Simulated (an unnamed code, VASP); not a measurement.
**AlNi in VASP and in the unnamed code**

```
CELL_PARAMETERS angstrom
2.02120 -2.02115 0.00000
2.02120 2.02115 0.00000
0.00000 0.00000 2.86887
ATOMIC_POSITIONS crystal
Al 0.97341 0.00000 0.99338
Ni 0.51222 0.50000 0.50304
```

Change from the starting cell: mode 4 frozen in at -0.076 Å and mode 6 at -0.019 Å (largest displacements).

Alike in both runs: task single point; functional PBEsol; k mesh 16 × 16 × 16; occupations gaussian, width 0.15 eV; no spin polarisation.

```csv
,VASP,unnamed code
version,VASP 6.6.1,unnamed code
potentials or method,"VASP PAW PBE potentials, release 64 (Al, Ni)","scalar-relativistic, plane waves, PAW"
plane-wave cutoff (eV),520,520
valence electrons in the cell,13,21
```

The unnamed code gave:

* gap on the k mesh at the Fermi level (eV): none
* pressure (GPa): 0.9
* traceless stress, the component that is largest in VASP (GPa): -0.33
* rms of the force components (eV/Å): 0.412

Task: Which values does VASP return?

Result: gap on the k mesh at the Fermi level (eV): none; pressure (GPa): 1.2; traceless stress, the component that is largest in VASP (GPa): -0.34; rms of the force components (eV/Å): 0.415.

VASP's potentials were made for PBE, not for PBEsol, and the unnamed code warns of the same on its side. Atom by atom the forces differ by 0.003 eV/Å (rms over components). A gap of «none» marks a metal or a gap that the smearing closes. VASP's potentials hold 13 valence electrons a cell and the unnamed code's 21, so a difference there can come from the potentials and not from the codes. The unnamed code's warnings: near symmetry operations not taken.

How long it took:

- unnamed code: 12 s of wall time on 4 threads of an Intel Xeon 6975P-C (Granite Rapids), started by `dft run input.yaml --threads 4 --pin off --max-ram 8192MiB --backend cpu --events-out ev --progress --plain --runs-dir out`.

Each run was timed once on a shared host, so it is rough. A time includes anything else that the run computed. The unnamed code was a development build. These times show the scale of the cost.
